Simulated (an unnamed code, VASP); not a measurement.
**One calculation of CdS, two programs**

Contents of INCAR:

```
SYSTEM = CdS
PREC = Accurate ; ENCUT = 500
EDIFF = 1E-6 ; ISMEAR = 0
SIGMA = 0.05 ; LREAL = .False.
LASPH = .True. ; NELM = 120
ALGO = Normal ; ISIF = 2
LWAVE = .False. ; LCHARG = .False.
GGA = PS ; NBANDS = 16
GGA_COMPAT = .False.
```

File KPOINTS:

```
Automatic mesh
0
Gamma
  12 12 12
  0 0 0
```

The input POSCAR:

```
CdS
1.0
    0.0000000000      2.8781586803      2.8781586803
    2.8781586803      0.0000000000      2.8781586803
    2.8781586803      2.8781586803      0.0000000000
Cd S
1 1
Direct
    0.0000000000      0.0000000000      0.0000000000
    0.5000000000      0.5000000000      0.5000000000
```

Input for the unnamed code:

```yaml
crystal:
  lattice:
    - [0.0, 2.8781586803, 2.8781586803]
    - [2.8781586803, 0.0, 2.8781586803]
    - [2.8781586803, 2.8781586803, 0.0]
  atoms:
    - { symbol: Cd, position: [0.0, 0.0, 0.0] }
    - { symbol: S, position: [0.5, 0.5, 0.5] }
basis:
  ecutwfc: 420
kpoints:
  mp_grid: { grid: [12, 12, 12] }
hamiltonian:
  xc: pbesol
scf:
  occupations: { method: gaussian, width: 0.05 }
output:
  forces: true
  stress: true
  eigenvalues: true
```

Alike in both runs: task single point; functional PBEsol; k mesh 12 × 12 × 12; occupations gaussian, width 0.05 eV; no spin polarisation.

```csv
,VASP,unnamed code
version,VASP 6.6.1,unnamed code
potentials or method,"VASP PAW PBE potentials, release 64 (Cd, S)","scalar-relativistic, plane waves, PAW"
plane-wave cutoff (eV),500,420
valence electrons in the cell,18,26
```

```csv
,VASP,unnamed code,unnamed code less VASP
gap on the k mesh at the Fermi level (eV),0.09,0.10,+0.007
least direct gap on the mesh (eV),0.66,0.68,+0.015
pressure (GPa),-10.0,-10.3,-0.22
```

VASP's potentials were made for PBE, not for PBEsol. VASP's potentials hold 18 valence electrons a cell and the unnamed code's 26, so a difference there can come from the potentials and not from the codes.

Time and hardware:

|  | unnamed code | VASP |
| --- | --- | --- |
| wall time | 5.4 s | not given |
| run on | 1 thread | 1 core |
| processor | not recorded | AMD EPYC 7R43 (Zen 3) |
| launch command | `dft run input.yaml --threads 1 --pin off --max-ram 1331MiB --backend cpu --events-out ev --progress --plain --runs-dir out` | `mpirun -np 1 vasp_std > vasp.out` |

Each run was timed once on a shared host, so it is rough. A run may also have computed things that aren't shown. The unnamed code was a development build. These times show the scale of the cost.
